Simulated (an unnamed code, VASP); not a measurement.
Given: the input of a run of VASP 6.6.1 on AlIn.

The input POSCAR:

```
AlIn
1.0
    3.0541300000      0.0000000000      0.0000000000
   -1.5270700000      2.6449600000      0.0000000000
    0.0000000000      0.0000000000      5.8280200000
Al In
1 1
Direct
    0.0000000000      0.0000000000      0.0000000000
    0.0000000000      0.0000000000      0.5000000000
```

Contents of INCAR.step1:

```
SYSTEM = AlIn
  PREC = Accurate
  ENCUT = 600
  EDIFF = 1E-5
  ISMEAR = -1
  SIGMA = 0.05
  LREAL = .False.
  LASPH = .True.
  NELM = 100
  ALGO = Normal
  LWAVE = .True.
  LCHARG = .False.
  GGA = PE
  NBANDS = 15
```

Contents of INCAR.step2:

```
SYSTEM = AlIn
  PREC = Accurate
  ENCUT = 600
  EDIFF = 1E-6
  ISMEAR = -1
  SIGMA = 0.05
  LREAL = .False.
  LASPH = .True.
  NELM = 100
  ALGO = Normal
  ISIF = 3
  LWAVE = .False.
  LCHARG = .False.
  GGA = PS
  LHFCALC = .True.
  AEXX = 0.25
  HFSCREEN = 0.207
  PRECFOCK = Normal
  IBRION = 2
  NSW = 60
  EDIFFG = -0.01
  ISTART = 1
```

KPOINTS

```
regular mesh
0
Gamma
  5 5 3
  0 0 0
```

Potentials or basis: VASP PAW PBE potentials, release 64 (Al, In_d).

Run with:

```console
$ cat potpaw_PBE.64/Al/POTCAR potpaw_PBE.64/In_d/POTCAR > POTCAR
$ cp INCAR.step1 INCAR
$ mpirun -np 1 vasp_std > vasp.out
$ cp INCAR.step2 INCAR
$ mpirun -np 1 vasp_std > vasp.out
```

**Question.** Translate it to the unnamed code. Potentials there: unnamed-code PAW.

**Answer.** As run (the cutoff follows the program's own potentials):

input

```
crystal:
  lattice:
    - [3.05413, 0.0, 0.0]
    - [-1.52707, 2.64496, 0.0]
    - [0.0, 0.0, 5.82802]
  atoms:
    - { symbol: Al, position: [0.0, 0.0, 0.0] }
    - { symbol: In, position: [0.0, 0.0, 0.5] }
hamiltonian:
  xc:
    exchange: hjs_pbesol
    correlation: pbesol
    exx: { coeff: 0.25, omega: 0.207 }
  pseudopotentials: { kind: paw }
kpoints:
  mp_grid: { grid: [5, 5, 3] }
scf:
  occupations: { method: fermi_dirac, width: 0.05 }
output:
  forces: true
  stress: true
  eigenvalues: true
relax:
  f_tol: 0.01
  max_steps: 40
  cell: { stress_tol: 0.05 }
```

Both were run:

|  | VASP | unnamed code | unnamed code less VASP |
| --- | --- | --- | --- |
| gap on the k mesh at the Fermi level, each at its own relaxed structure (eV) | none | none | - |
| relaxed volume (Å³/atom) | 22.02 | 22.01 | -0.012 |
| relaxed length of the cell vector where the two differ most in proportion (Å) | 5.780 | 5.778 | -0.0018 |

VASP's potentials were made for PBE, not for PBEsol-based screened hybrid. A gap of «none» marks a metal or a gap that the smearing closes.

The k mesh is coarse, so the values compare programs but aren't converged. Noted on the unnamed code's run: the plane-wave basis is chosen anew once the cell has moved, so the energies of steps on either side of that aren't comparable.

Cost of the runs:

|  | VASP | unnamed code |
| --- | --- | --- |
| wall time | not given | 43 s |
| run on | 1 core | 2 threads |
| processor | Intel Xeon Platinum 8488C (Sapphire Rapids) | AMD EPYC 7R13 (Zen 3) |
| GPUs | none | 1 NVIDIA H100 GPU |
| launch command | `mpirun -np 1 vasp_std > vasp.out` | not recorded |

Each run was timed once on a shared host, so it is rough. The unnamed code's time covers its whole relaxation, of 6 steps. The unnamed code was a development build. These times show the scale of the cost.
